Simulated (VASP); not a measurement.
## MgO: relaxation of the atoms with PBE

MgO:

```
CELL_PARAMETERS angstrom
0.00000 2.10850 2.10850
2.10850 0.00000 2.10850
2.10850 2.10850 0.00000
ATOMIC_POSITIONS crystal
Mg 0.00000 0.00000 0.00000
O 0.50000 0.50000 0.50000
```

| Quantity | Value |
| --- | --- |
| Program | VASP 6.6.1 |
| Task | relaxation of the atoms |
| Functional | PBE |
| Potentials or basis | VASP PAW PBE potentials, release 64 (Mg, O) |
| Cutoff | 520 eV |
| k mesh | 10 × 10 × 10 |
| Occupations | gaussian, width 0.01 eV |
| Spin | no spin polarisation |
| Dipole correction | no |
| Further INCAR settings | ALGO = Normal; EDIFF = 1e-07; IBRION = 2; EDIFFG = -0.002; NSW = 80 |

| Quantity | Value |
| --- | --- |
| Pressure after relaxing | 3.4 GPa |
| Band gap on the k mesh | 4.69 eV |

Final structure:
```
CELL_PARAMETERS angstrom
0.00000 2.10850 2.10850
2.10850 0.00000 2.10850
2.10850 2.10850 0.00000
ATOMIC_POSITIONS crystal
Mg 0.00000 0.00000 0.00000
O 0.50000 0.50000 0.50000
```

Levels at points of the mesh, in eV from the valence-band top:
| k point | band 1 | band 2 | band 3 | band 4 | band 5 | band 6 | band 7 | band 8 |
| --- | --- | --- | --- | --- | --- | --- | --- | --- |
| (0.00, 0.00, 0.00) | -17.25 | 0.00 | 0.00 | 0.00 | 4.69 | 15.78 | 15.78 | 15.78 |
| (0.50, 0.00, 0.00) | -15.97 | -4.60 | -0.65 | -0.65 | 7.87 | 12.57 | 16.27 | 16.27 |
| (0.50, 0.50, 0.00) | -15.71 | -4.07 | -1.34 | -1.34 | 9.12 | 9.93 | 13.06 | 18.92 |

Run time: 6.2 s on 1 thread of Intel Xeon 8481C, with other jobs on the host, peak memory 0.14 GiB.

Caveat: the relaxation stopped at its first step, so nothing moved.
